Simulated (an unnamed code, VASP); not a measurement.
**TePb in VASP and in the unnamed code**

File INCAR:

```
PREC = Accurate ; ENCUT = 600
EDIFF = 1E-7 ; ISMEAR = -1
SIGMA = 0.1 ; LREAL = False
LASPH = True ; NELM = 80
ALGO = Normal ; ISIF = 3
LWAVE = False ; LCHARG = False
GGA = PE ; IBRION = 2
NSW = 60 ; EDIFFG = -0.005
```

The input KPOINTS:

```
Automatic mesh
0
Gamma
  8 8 5
```

The input POSCAR:

```
TePb
1.0
    4.3969784454      0.0000000000      0.0000000000
   -2.1984892227      3.8078950336      0.0000000000
    0.0000000000      0.0000000000      7.1670748659
Pb Te
2 2
Direct
    0.3333333333      0.6666666667      0.0000000000
    0.6666666667      0.3333333333      0.5000000000
    0.3333333333      0.6666666667      0.3760000000
    0.6666666667      0.3333333333      0.8760000000
```

Input for the unnamed code:

```yaml
crystal:
  lattice:
    - [4.3969784454, 0.0, 0.0]
    - [-2.1984892227, 3.8078950336, 0.0]
    - [0.0, 0.0, 7.1670748659]
  atoms:
    - { symbol: Pb, position: [0.3333333333, 0.6666666667, 0.0] }
    - { symbol: Pb, position: [0.6666666667, 0.3333333333, 0.5] }
    - { symbol: Te, position: [0.3333333333, 0.6666666667, 0.376] }
    - { symbol: Te, position: [0.6666666667, 0.3333333333, 0.876] }
kpoints:
  mp_grid: { grid: [8, 8, 5] }
scf:
  occupations: { method: fermi_dirac, width: 0.1 }
hamiltonian:
  xc: pbe
  pseudopotentials: { kind: paw }
output:
  forces: true
  stress: true
relax:
  f_tol: 0.005
  max_steps: 40
  cell: {}
```

Alike in both runs: task relaxation of cell and atoms; functional PBE; k mesh 8 × 8 × 5; occupations fermi-dirac, width 0.1 eV; no spin polarisation.

|  | VASP | unnamed code |
| --- | --- | --- |
| version | VASP 6.6.1 | unnamed code |
| potentials or method | VASP PAW PBE potentials, release 64 (Pb_d, Te) | PAW with the unnamed code's default frozen-core files, scalar-relativistic |
| plane-wave cutoff (eV) | 600 | 420 |
| valence electrons in the cell | 40 | 60 |

```tsv
	VASP	unnamed code	unnamed code less VASP
relaxed volume (Å³/atom)	43.89	43.85	-0.044
relaxed length of the cell vector where the two differ most in proportion (Å)	6.618	6.609	-0.0092
```

VASP's potentials hold 40 valence electrons a cell and the unnamed code's 60, so a difference there can come from the potentials and not from the codes.

Neither program's run includes spin-orbit coupling. Noted on VASP's run: the volume moved by over 15 %.

Time and hardware:

|  | VASP | unnamed code |
| --- | --- | --- |
| wall time | not given | 142 s |
| run on | 1 core | 1 thread |
| processor | Intel Xeon 6975P-C (Granite Rapids) | Intel Xeon Platinum 8488C (Sapphire Rapids) |
| launch command | `mpirun -np 1 vasp_std > vasp.out` | `dft run input.yaml --threads 1 --pin off --max-ram 3072MiB --backend cpu --events-out ev --progress --plain --runs-dir out` |

Each run was timed once on a host shared with other jobs, which can slow it. The unnamed code's time covers its whole relaxation, of 21 steps. The unnamed code was a development build.
